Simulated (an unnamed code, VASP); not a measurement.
**One calculation of InAs, two programs**

INCAR

```
SYSTEM = InAs
PREC     = Accurate       ! precision mode
ENCUT    = 500            ! plane-wave cutoff, eV
EDIFF    = 1E-6           ! SCF threshold, eV
ISMEAR   = 0              ! smearing method
SIGMA    = 0.15           ! smearing width, eV
LREAL    = .FALSE.        ! projectors in reciprocal space
LASPH    = .TRUE.         ! aspherical terms in the spheres
NELM     = 120            ! most SCF steps
ALGO     = Normal         ! electronic algorithm
ISIF     = 2              ! what is computed and relaxed
LWAVE    = .FALSE.        ! write WAVECAR
LCHARG   = .FALSE.        ! write CHGCAR
NBANDS   = 16             ! bands
GGA_COMPAT= .FALSE.
```

KPOINTS

```
regular mesh
0
G
  14 14 14
  0 0 0
```

The input POSCAR:

```
InAs
1.0
    0.0000000000      2.8711169296      2.8711169296
    2.8711169296      0.0000000000      2.8711169296
    2.8711169296      2.8711169296      0.0000000000
In As
1 1
Direct
    0.4888182119      0.5111817881      0.5111817881
    0.0171361882     -0.0171361882     -0.0171361882
```

Input for the unnamed code:

```yaml
crystal:
  lattice:
    - [0.0, 2.8711169296, 2.8711169296]
    - [2.8711169296, 0.0, 2.8711169296]
    - [2.8711169296, 2.8711169296, 0.0]
  atoms:
    - { symbol: In, position: [0.4888182119, 0.5111817881, 0.5111817881] }
    - { symbol: As, position: [0.0171361882, -0.0171361882, -0.0171361882] }
basis:
  ecutwfc: 420
kpoints:
  mp_grid: { grid: [14, 14, 14] }
hamiltonian:
  xc: lda
  pseudopotentials: { kind: paw, paw: { folder: soft_1 } }
scf:
  occupations: { method: gaussian, width: 0.15 }
output:
  forces: true
  stress: true
  eigenvalues: true
```

Change from the starting cell: mode 4 frozen in at -0.096 Å, equal normal strain along x, y and z +0.0250.

Alike in both runs: task single point; functional LDA; k mesh 14 × 14 × 14; occupations gaussian, width 0.15 eV; no spin polarisation.

|  | VASP | unnamed code |
| --- | --- | --- |
| version | VASP 6.6.1 | unnamed code |
| potentials or method | VASP PAW LDA potentials, release 64 (In_d, As), cutoff 500 eV | scalar-relativistic, plane waves, PAW |
| valence electrons in the cell | 18 | 28 |

VASP gave:

- gap on the k mesh at the Fermi level (eV): none
- pressure (GPa): -4.1
- traceless stress, the component that is largest in VASP (GPa): 1.66
- rms of the force components (eV/Å): 0.180

Q: Estimate the unnamed code's values.

A: gap on the k mesh at the Fermi level (eV): none; pressure (GPa): -4.2; traceless stress, the component that is largest in VASP (GPa): 1.65; rms of the force components (eV/Å): 0.176.

LDA's correlation is that of Perdew and Zunger in VASP and of Perdew and Wang (1992) in the unnamed code. Atom by atom the forces differ by 0.005 eV/Å (rms over components). A gap of «none» marks a metal or a gap that the smearing closes. VASP's potentials hold 18 valence electrons a cell and the unnamed code's 28, so a difference there can come from the potentials and not from the codes.

How long it took:

- unnamed code: 34 s of wall time on 1 thread of an Arm Neoverse N1, started by `dft run input.yaml --threads 1 --pin off --max-ram 2048MiB --backend cpu --events-out ev --progress --plain --runs-dir out`.

Each time is that of a single run on a host shared with other jobs, which can slow it. A run may also have computed things that aren't shown. The unnamed code was a development build. These times show the scale of the cost.
